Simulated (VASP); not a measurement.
# Mg in VASP: a series of runs

Mg is run at these levels: LDA; tasks: single point.

Program: VASP 6.6.1. These are calculated values, not measurements. Logs are shortened: lines on timing, memory, paths and dates and some standing lists are left out, and cuts for length are marked.

### 1 The cell of the first run

It takes space group R-3m (No. 166, trigonal). Conventional cell: a = 3.221 Å, b = 3.221 Å, c = 7.541 Å, α = 90.00°, β = 90.00°, γ = 120.00°. Within 4.1 Å of Mg (site symmetry -3m) lie 12 Mg at 3.13 to 3.22 Å.

### 2 Single point, LDA (equal xy, yz and zx shear strains of -3 %)

INCAR

```
ALGO     = Normal         # electronic algorithm
EDIFF    = 1E-6           # SCF threshold, eV
ENCUT    = 520            # plane-wave cutoff, eV
GGA      = CA             # functional
ISIF     = 2              # what is computed and relaxed
ISMEAR   = -1             # smearing method
LASPH    = T              # aspherical terms in the spheres
LCHARG   = F              # write CHGCAR
LREAL    = F              # projectors in reciprocal space
LWAVE    = F              # write WAVECAR
NBANDS   = 7              # bands
NELM     = 100            # most SCF steps
PREC     = Accurate       # precision mode
SIGMA    = 0.03           # smearing width, eV
```

KPOINTS

```
k-points
0
Gamma
  16 16 16
```

POSCAR

```
Mg
1.0
   -0.0673276800      2.2105921600      2.2105921600
    2.2105921600     -0.0673276800      2.2105921600
    2.2105921600      2.2105921600     -0.0673276800
Mg
1
Direct
    0.0000000000      0.0000000000      0.0000000000
```

Potentials or basis: VASP PAW LDA potentials, release 64 (Mg).

On the command line:

```sh
> cat potpaw_LDA.64/Mg/POTCAR > POTCAR
> mpirun -np 1 vasp_std > vasp.out
```

OUTCAR:

```text
EDIFF = 1E-6
   ENCUT = 520
   GGA = CA
   ISIF = 2
   ISMEAR = -1
   LASPH = T
   LREAL = F
   NELM = 100
   PREC = Accurate

 ion  position               nearest neighbor table
   1  0.000  0.000  0.000-

  LATTYP: Found a trigonal (rhomboedric) cell.
 ALAT       =     3.1269743223
 COS(alpha) =     0.4693254694

  Lattice vectors:

 A1 = (  -0.0673276800,   2.2105921600,   2.2105921600)
 A2 = (   2.2105921600,  -0.0673276800,   2.2105921600)
 A3 = (   2.2105921600,   2.2105921600,  -0.0673276800)

Analysis of symmetry for initial positions (statically):
=====================================================================
 Subroutine PRICEL returns:
 Original cell was already a primitive cell.

 Routine SETGRP: Setting up the symmetry group for a
 trigonal (rhombohedral) supercell.

 Subroutine GETGRP returns: Found 12 space group operations
 (whereof 12 operations were pure point group operations)
 out of a pool of 12 trial point group operations.

The static configuration has the point symmetry D_3d.

Analysis of symmetry for dynamics (positions and initial velocities):
=====================================================================
 Subroutine PRICEL returns:
 Original cell was already a primitive cell.

 Routine SETGRP: Setting up the symmetry group for a
 trigonal (rhombohedral) supercell.

 Subroutine GETGRP returns: Found 12 space group operations
 (whereof 12 operations were pure point group operations)
 out of a pool of 12 trial point group operations.

The dynamic configuration has the point symmetry D_3d.

 Subroutine INISYM returns: Found 12 space group operations
 (whereof 12 operations are pure point group operations),
 and found     1 'primitive' translations

----------------------------------------------------------------------------------------

                                     Primitive cell

  volume of cell :      22.5918

  direct lattice vectors                    reciprocal lattice vectors
    -0.067327680  2.210592160  2.210592160    -0.216104198  0.222892812  0.222892812
     2.210592160 -0.067327680  2.210592160     0.222892812 -0.216104198  0.222892812
     2.210592160  2.210592160 -0.067327680     0.222892812  0.222892812 -0.216104198

  length of vectors
     3.126974322  3.126974322  3.126974322     0.382182464  0.382182464  0.382182464

  position of ions in fractional coordinates (direct lattice)
     0.000000000  0.000000000  0.000000000

  ion indices of the primitive-cell ions
   primitive index   ion index
                 1           1

----------------------------------------------------------------------------------------

 KPOINTS: k-points

Automatic generation of k-mesh.
 Grid dimensions read from file:
 generate k-points for:   16   16   16

 Generating k-lattice:

  Cartesian coordinates                     Fractional coordinates (reciprocal lattice)
    -0.013506512  0.013930801  0.013930801     0.062500000  0.000000000  0.000000000
     0.013930801 -0.013506512  0.013930801     0.000000000  0.062500000  0.000000000
     0.013930801  0.013930801 -0.013506512     0.000000000  0.000000000  0.062500000

  Length of vectors
     0.023886404  0.023886404  0.023886404

  Shift w.r.t. Gamma in fractional coordinates (k-lattice)
     0.000000000  0.000000000  0.000000000

 Subroutine IBZKPT returns following result:
 ===========================================

 Found    417 irreducible k-points:

 Following reciprocal coordinates:
            Coordinates               Weight
  0.000000  0.000000  0.000000      1.000000
  0.062500  0.000000  0.000000      6.000000
  0.125000  0.000000  0.000000      6.000000
  0.187500  0.000000  0.000000      6.000000
  0.250000  0.000000  0.000000      6.000000
  0.312500  0.000000  0.000000      6.000000
[... 16 lines left out ...]
 -0.125000  0.062500 -0.000000     12.000000
 -0.062500  0.062500  0.000000      6.000000
 [... further k-points ...]
   k-points           NKPTS =    417   k-points in BZ     NKDIM =    417   number of bands    NBANDS=      7
   number of dos      NEDOS =    301   number of ions     NIONS =      1
   total plane-waves  NPLWV =  13824
   dimension x,y,z NGX =    24 NGY =   24 NGZ =   24
   dimension x,y,z NGXF=    48 NGYF=   48 NGZF=   48
   ions per type =               1
   NGX,Y,Z   is equivalent  to a cutoff of  12.76, 12.76, 12.76 a.u.
   NGXF,Y,Z  is equivalent  to a cutoff of  25.52, 25.52, 25.52 a.u.
 SYSTEM =  unknown system
   PREC   = accura    normal or accurate (medium, high low for compatibility)
   ISTART =      0    job   : 0-new  1-cont  2-samecut
   ICHARG =      2    charge: 1-file 2-atom 10-const
   ISPIN  =      1    spin polarized calculation?
   LNONCOLLINEAR =      F non collinear calculations
   LSORBIT =      F    spin-orbit coupling
   LASPH  =      T    aspherical Exc in radial PAW
   ENCUT  =  520.0 eV  38.22 Ry    6.18 a.u.   5.81  5.81  5.81*2*pi/ulx,y,z
   NELM   =    100;   NELMIN=  2; NELMDL= -5     # of ELM steps
   EDIFF  = 0.1E-05   stopping-criterion for ELM
   LREAL  =      F    real-space projection
   EDIFFG = 0.1E-04   stopping-criterion for IOM
   NSW    =      0    number of steps for IOM
   IBRION =     -1    ionic relax: 0-MD 1-quasi-New 2-CG
   NFREE  =      0    steps in history (QN), initial steepest desc. (CG)
   ISIF   =      2    stress and relaxation
   ISYM   =      2    0-nonsym 1-usesym 2-fastsym
   POTIM  = 0.5000    time-step for ionic-motion
   TEBEG  =    0.0;   TEEND  =   0.0 temperature during run
   PSTRESS=    0.0 pullay stress
   NELECT =       2.0000    total number of electrons
   NUPDOWN=      -1.0000    fix difference up-down
   EMIN   =  10.00;   EMAX   =-10.00  energy-range for DOS
   EFERMI =   0.00;   METHOD = LEGACY
   ISMEAR =    -1;   SIGMA  =   0.03  broadening in eV -4-tet -1-fermi 0-gaus
   EFERMI_NEDOS =   21; number of points for ismear=-14 and -15
   IALGO  =     38    algorithm
   IMIX   =      4    mixing-type and parameters
     AMIX     =   0.40;   BMIX     =  1.00
     AMIX_MAG =   1.60;   BMIX_MAG =  1.00
  volume/ion in A,a.u.               =      22.59       152.46
  Fermi-wavevector in a.u.,A,eV,Ry     =   0.729627  1.378796  7.243146  0.532356
  Thomas-Fermi vector in A             =   1.821396
   LORBIT       =      0    0 simple, 1 ext, 2 COOP (PROOUT), +10 PAW based schemes
   GGA     = CA    functional components
   LHFCALC =     F    Hartree Fock is set to
   AEXX    =    0.0000 exact exchange contribution
   IVDW    =     0    specifies the selected vdW correction
   LEPSILON=     F    determine dielectric tensor
   LRPA    =     F    only Hartree local field effects (RPA)
 non-spin polarized calculation
  energy-cutoff  :      520.00
  volume of cell :       22.59
 maximum number of plane-waves:       620
   NGX = 11   NGY = 11   NGZ = 11

 number of electron       2.0000000 magnetization

 Free energy of the ion-electron system (eV)
  ---------------------------------------------------
  ext. energy  EPLUGINS =         0.00000000
  ---------------------------------------------------
  free energy    TOTEN  =        -1.78667778 eV

  energy without entropy =       -1.78534309  energy(sigma->0) =       -1.78601044

 E-fermi :   2.5241     XC(G=0):  -8.7310

 val. band max:        2.5175920280   @ k =  -0.3750  -0.4375   0.3125
 cond. band min:       2.5278723543   @ k =  -0.0625   0.4375   0.0625
 fundamental gap:      0.0102803263
 Fermi energy:         2.5241393294

 k-point     1 :       0.0000    0.0000    0.0000
  band No.  band energies     occupation
      1      -4.4363      2.00000
      2      14.5485      0.00000
      3      14.5485      0.00000
      4      15.7132      0.00000
      5      16.3864      0.00000
      6      16.3864      0.00000
      7      16.8311      0.00000

 k-point     2 :       0.0625    0.0000    0.0000
  band No.  band energies     occupation
      1      -4.3504      2.00000
      2      13.2261      0.00000
      3      14.3568      0.00000
      4      15.3216      0.00000
      5      16.7204      0.00000
      6      16.7611      0.00000
      7      17.8061      0.00000

 k-point     3 :       0.1250    0.0000    0.0000
  band No.  band energies     occupation
      1      -4.0930      2.00000
      2      11.2073      0.00000
      3      14.0048      0.00000
      4      14.8886      0.00000
      5      16.8216      0.00000
      6      17.4911      0.00000
      7      18.6785      0.00000

 k-point     4 :       0.1875    0.0000    0.0000
  band No.  band energies     occupation
      1      -3.6655      2.00000
      2       9.2012      0.00000
      3      13.6955      0.00000
      4      14.5323      0.00000
      5      16.6530      0.00000
      6      17.9513      0.00000
      7      18.2643      0.00000

 k-point     5 :       0.2500    0.0000    0.0000
  band No.  band energies     occupation
      1      -3.0702      2.00000
      2       7.2898      0.00000
      3      13.4891      0.00000
      4      14.2903      0.00000
      5      16.4521      0.00000
      6      16.9848      0.00000
      7      17.3279      0.00000

 k-point     6 :       0.3125    0.0000    0.0000
  band No.  band energies     occupation
      1      -2.3103      2.00000
      2       5.4977      0.00000
      3      13.4009      0.00000
      4      14.1740      0.00000
      5      16.0989      0.00000
      6      16.2243      0.00000
      7      16.6195      0.00000

 k-point     7 :       0.3750    0.0000    0.0000
  band No.  band energies     occupation
      1      -1.3897      2.00000
      2       3.8370      0.00000
      3      13.4286      0.00000
      4      14.1844      0.00000
      5      15.3656      0.00000
      6      15.6915      0.00000
      7      16.4685      0.00000
[... 121 lines left out ...]
 k-point    20 :      -0.3125    0.0625    0.0000
  band No.  band energies     occupation
      1      -1.9581      2.00000
      2       5.0179      0.00000
      3      11.8661      0.00000
      4      14.8406      0.00000
      5      15.2829      0.00000
      6      16.2869      0.00000
      7      17.3008      0.00000

 k-point    21 :      -0.2500    0.0625   -0.0000
  band No.  band energies     occupation
      1      -2.7692      2.00000
      2       6.7622      0.00000
      3      11.9205      0.00000
      4      15.0354      0.00000
      5      15.9609      0.00000
      6      17.0768      0.00000
      7      17.3675      0.00000

 k-point    22 :      -0.1875    0.0625   -0.0000
  band No.  band energies     occupation
      1      -3.4170      2.00000
      2       8.6217      0.00000
      3      12.1222      0.00000
      4      15.2116      0.00000
      5      16.8986      0.00000
      6      17.4054      0.00000
      7      18.0422      0.00000

 k-point    23 :      -0.1250    0.0625   -0.0000
  band No.  band energies     occupation
      1      -3.8980      2.00000
      2      10.5551      0.00000
      3      12.4876      0.00000
      4      15.4334      0.00000
      5      17.1226      0.00000
      6      18.0037      0.00000
      7      18.1616      0.00000

 k-point    24 :      -0.0625    0.0625    0.0000
  band No.  band energies     occupation
      1      -4.2097      2.00000
      2      12.3219      0.00000
      3      13.1806      0.00000
      4      15.4942      0.00000
      5      16.6857      0.00000
      6      17.8310      0.00000
      7      18.4449      0.00000

 [... further k-points ...]

------------------------ aborting loop because EDIFF is reached ----------------------------------------

  FORCE on cell =-STRESS in cart. coord.  units (eV):
  Direction    XX          YY          ZZ          XY          YZ          ZX
  --------------------------------------------------------------------------------------
  -------------------------------------------------------------------------------------
  Total       -0.2161389     -0.2161389     -0.2161389      0.0889071      0.0889071      0.0889071
  in kB      -15.3282479    -15.3282479    -15.3282479      6.3051559      6.3051559      6.3051559
  external PRESSURE =     -15.3282479 kB  Pullay stress =       0.0000000 kB

 VOLUME and BASIS-vectors are now :
 -----------------------------------------------------------------------------
  energy-cutoff  :      520.00
  volume of cell :       22.59
      direct lattice vectors                 reciprocal lattice vectors
    -0.067327680  2.210592160  2.210592160    -0.216104198  0.222892812  0.222892812
     2.210592160 -0.067327680  2.210592160     0.222892812 -0.216104198  0.222892812
     2.210592160  2.210592160 -0.067327680     0.222892812  0.222892812 -0.216104198

 POSITION                                       TOTAL-FORCE (eV/Angst)
 -----------------------------------------------------------------------------------
      0.00000      0.00000      0.00000        -0.000000      0.000000     -0.000000
 -----------------------------------------------------------------------------------
    total drift:                               -0.000000      0.000000      0.000000

  FREE ENERGIE OF THE ION-ELECTRON SYSTEM (eV)
  ---------------------------------------------------
  free  energy   TOTEN  =        -1.7866777850 eV

  energy  without entropy=       -1.7853430868  energy(sigma->0) =       -1.78601044
```

Run time: 23 s. Hardware: 1 thread of Intel Xeon 8481C, shared host; peak memory 0.18 GiB.

Results:

| Quantity | Value |
| --- | --- |
| Free energy | -1.7867 eV |
| Pressure | -1.5 GPa |
| Band gap on the k mesh | zero (bands 1 and 2 overlap by 2.83 eV) |

Caveat: the cell differs from its parent crystal (equal xy, yz and zx shear strains of -3 %).

[end of part 1 of 2]

The gap in the log of VASP goes by the Fermi energy; the results here count the filled bands.